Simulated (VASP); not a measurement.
Set up this calculation in VASP 6.6.1, as the native input.

* Task: single point
* Functional: PBE
* Potentials or basis: VASP PAW PBE potentials, release 64 (K_sv, Br)
* Cutoff: 520 eV
* k mesh: 4 × 4 × 4
* Occupations: gaussian, width 0.1 eV
* Spin: no spin polarisation
* Dipole correction: no
* Further INCAR settings: ALGO = Normal; EDIFF = 1e-06; NBANDS = 23

The structure of KBr3 lies in POSCAR:

```
KBr3
1.0
    5.1688131100      0.0000000000      0.0000000000
    0.0000000000      5.1688131100      0.0000000000
    0.0000000000      0.0000000000      5.2302350800
K Br
1 3
Direct
    0.0000000000      0.0000000000      0.0000000000
    0.5000000000      0.5000000000      0.0000000000
    0.0000000000      0.5000000000      0.5000000000
    0.5000000000      0.0000000000      0.5000000000
```

The cell was generated, and may not be a known phase.

One way to write it, as run:

INCAR

```
SYSTEM = KBr3
PREC = Accurate ; ENCUT = 520
EDIFF = 1E-6 ; ISMEAR = 0
SIGMA = 0.1 ; LREAL = .FALSE.
LASPH = .TRUE. ; NELM = 100
ALGO = Normal ; ISIF = 2
LWAVE = .FALSE. ; LCHARG = .FALSE.
GGA = PE ; NBANDS = 23
```

KPOINTS

```
regular mesh
0
G
  4 4 4
  0 0 0
```

Potentials or basis: VASP PAW PBE potentials, release 64 (K_sv, Br).

Launch:

```sh
$ cat potpaw_PBE.64/K_sv/POTCAR potpaw_PBE.64/Br/POTCAR > POTCAR
$ mpirun -np 1 vasp_std > vasp.out
```

Results of the run:

```yaml
Pressure: -1.5 GPa
Band_gap_on_the_k_mesh: zero (bands 15 and 16 overlap by 0.25 eV)
```

Run time: 33 s on 1 thread of Intel(R) Xeon(R) 6975P-C (Granite Rapids) (shared host), peak memory 0.25 GiB.
